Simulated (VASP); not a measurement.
La2SnO, 8 atoms in the cell. It takes space group P4/nmm (No. 129, tetragonal). The conventional cell has a = 4.020 Å, b = 4.020 Å, c = 14.797 Å, α = 90.00°, β = 90.00°, γ = 90.00°. Within 2.9 Å of La (site symmetry 4mm) lie 5 O at 2.19 to 2.87 Å. La (site symmetry -4m2) has 4 La at 2.84 Å and 4 Sn at 3.39 Å within 3.7 Å. Within 4.4 Å of Sn (site symmetry 4mm) lie 5 La at 3.38 to 3.39 Å and 4 Sn at 4.02 Å. O (site symmetry 4mm) has 5 La at 2.19 to 2.87 Å within 2.9 Å. The cell was generated, and may not be a known phase.

| Item | Value |
| --- | --- |
| Program | VASP 6.6.1 |
| Task | single point |
| Functional | PBE |
| Potentials or basis | VASP PAW PBE potentials, release 64 (La, Sn_d, O) |
| Cutoff | 600 eV |
| k mesh | 4 × 4 × 2 |
| Occupations | gaussian, width 0.1 eV |
| Spin | no spin polarisation |
| Dipole correction | no |
| Further INCAR settings | ALGO = Normal; EDIFF = 1e-06; NBANDS = 52 |

Potentials or basis: VASP PAW PBE potentials, release 64 (La, Sn_d, O).

The run is started by

```console
$ cat potpaw_PBE.64/La/POTCAR potpaw_PBE.64/Sn_d/POTCAR potpaw_PBE.64/O/POTCAR > POTCAR
$ mpirun -np 1 vasp_std > vasp.out
```

Hardware: 1 thread of Intel Xeon 8481C, with other jobs on the host.

Question: Estimate the wall time of this run.

Answer: Wall time 5 min on 1 thread of Intel Xeon 8481C, with other jobs on the host, peak memory 0.45 GiB. Counts: scf iterations 22, k points 12.
